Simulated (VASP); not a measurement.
Input of a VASP 6.6.1 run:

The input INCAR:

```
SYSTEM = HC
ALGO = Normal
EDIFF = 1E-6
ENCUT = 520
GGA = PE
ISIF = 2
ISMEAR = 0
ISYM = 0
IVDW = 12
LASPH = .TRUE.
LCHARG = .FALSE.
LREAL = .FALSE.
LWAVE = .FALSE.
NBANDS = 13
NELM = 100
PREC = Accurate
SIGMA = 0.005
```

Contents of KPOINTS:

```
k-points
0
G
  1 1 1
  0 0 0
```

Contents of POSCAR:

```
HC
1.0
   14.0968509468      0.0000000000      0.0000000000
    0.0000000000     14.5000000000      0.0000000000
    0.0000000000      0.0000000000     15.0000000000
C H
2 2
Direct
    0.4595892397      0.5051453368      0.4871319428
    0.5400784668      0.4946987208      0.5125036739
    0.3881716387      0.5144237991      0.4646165179
    0.6114909553      0.4854236931      0.5350221333
```

Potentials or basis: VASP PAW PBE potentials, release 64 (C, H).

Command:

```console
$ cat potpaw_PBE.64/C/POTCAR potpaw_PBE.64/H/POTCAR > POTCAR
$ mpirun -np 1 vasp_gam > vasp.out
```

Predict the dispersion energy per atom.

-0.009 eV.

What does it give for the gap between the frontier levels?

6.75 eV.

Forces on the atoms (eV/Å):
```
C   -0.105  0.014 -0.035
C    0.102 -0.014  0.035
H    0.018 -0.002  0.006
H   -0.016  0.002 -0.005
```

Timing: the PBE+D3(BJ) single point behind this (4 atoms in its input) took 3 min of wall time on one MPI rank of Intel Xeon Platinum 8488C (Sapphire Rapids). The host was shared with other jobs.
